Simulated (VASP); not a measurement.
The system is CdTe.

```
Cd Te
1.0
     4.81613    0.00000    0.00000
    -2.40807    4.17089    0.00000
     0.00000    0.00000    6.01985
Cd Te
2 2
Direct
  0.33333 0.66667 0.25000
  0.66667 0.33333 0.75000
  0.66667 0.33333 0.25000
  0.33333 0.66667 0.75000
```

* Program: VASP 6.6.1
* Task: relaxation of cell and atoms
* Functional: PBE
* Potentials or basis: VASP PAW PBE potentials, release 64 (Cd, Te)
* Cutoff: 600 eV
* k mesh: 6 × 6 × 4
* Occupations: fermi-dirac, width 0.02 eV
* Spin: no spin polarisation

At the start: pressure 7.2 GPa; volume 30.23 Å³/atom.

Task: Where does the relaxation end?

Result: Over 12 steps the energy falls by 98.0 meV/atom and the volume is 35.08 Å³/atom (+16.1 %); space group P6_3/mmc (No. 194, to 0.1 Å) before and after.

The path:
```csv
step,energy change (eV),largest force (eV/Å),pressure (GPa),volume (Å³)
1,0.0000,0.0000,7.18,120.92
2,-0.3352,0.0000,-1.62,146.19
3,-0.3687,0.0000,-0.06,139.27
4,-0.3687,0.0000,-0.14,139.65
5,-0.3806,0.0000,-0.07,139.52
6,-0.3909,0.0000,0.23,139.20
7,-0.3910,0.0000,0.27,139.16
8,-0.3919,0.0000,-0.09,140.76
9,-0.3920,0.0000,-0.04,140.37
10,-0.3920,0.0000,0.02,140.23
11,-0.3920,0.0000,0.00,140.29
12,-0.3920,0.0000,0.00,140.34
```

Final structure:
```
Cd Te
1.0
     4.94638    0.00000    0.00000
    -2.47319    4.28369    0.00000
     0.00000    0.00000    6.62313
Cd Te
2 2
Direct
  0.33333 0.66667 0.25000
  0.66667 0.33333 0.75000
  0.66667 0.33333 0.25000
  0.33333 0.66667 0.75000
```

Caveat: the volume moved by over 15 % at a fixed basis, so the end points are rough.

Timing: the PBE cell relaxation behind this (4 atoms in its input) took 12 min of wall time on one MPI rank of Intel Xeon 8259CL. Launch command: `mpirun -np 1 vasp_std > vasp.out`. The host was shared with other jobs.
